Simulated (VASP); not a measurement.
Here is a VASP 6.6.1 calculation.

INCAR

```
SYSTEM = Hf2CO2
PREC = Accurate
ENCUT = 520
EDIFF = 1E-6
ISMEAR = 0
SIGMA = 0.04
LREAL = .False.
LASPH = .True.
NELM = 120
ALGO = Normal
ISIF = 2
LWAVE = .False.
LCHARG = .False.
LDIPOL = .True.
IDIPOL = 3
DIPOL = 0.5 0.5 0.621
GGA = PS
IVDW = 13
NBANDS = 26
GGA_COMPAT = .False.
NELMDL = -8
```

The input KPOINTS:

```
Automatic mesh
0
Gamma
  12 12 1
  0 0 0
```

File POSCAR:

```
Hf2CO2
1.0
    3.2432751196      0.0000000000      0.0000000000
   -1.6216375598      2.8087586450      0.0000000000
    0.0000000000      0.0000000000     26.1400000000
O Hf C
2 2 1
Direct
    0.3333333333      0.6666666667      0.5332280081
    0.0000000000      0.0000000000      0.7082950833
    0.0000000000      0.0000000000      0.5684473980
    0.3333333333      0.6666666667      0.6728860747
    0.6666666667      0.3333333333      0.6206556109
```

Potentials or basis: VASP PAW PBE potentials, release 64 (O, Hf_pv, C).

Launch:

```sh
$ cat potpaw_PBE.64/O/POTCAR potpaw_PBE.64/Hf_pv/POTCAR potpaw_PBE.64/C/POTCAR > POTCAR
$ mpirun -np 1 vasp_std > vasp.out
```

What does it give for the largest force?

0.176 eV/Å.

What does it give for the band gap on the k mesh?

0.97 eV (least direct gap 2.13 eV).

Estimate the dispersion energy per atom.

-0.080 eV.

Forces on the atoms (eV/Å):
```
O    0.000  0.000  0.103
O    0.000  0.000 -0.176
Hf   0.000  0.000 -0.052
Hf   0.000  0.000  0.112
C    0.000  0.000  0.013
```

Caveat: the PAW data sets were made with another functional, which shifts forces and pressure a little; spin-orbit coupling is left out, which moves the levels of the heavy elements.

Run time: the PBEsol+D4 single point behind this (5 atoms in its input) took 6.2 min on one MPI rank of Intel Xeon 8259CL. The host was shared with other jobs, which can slow a run.
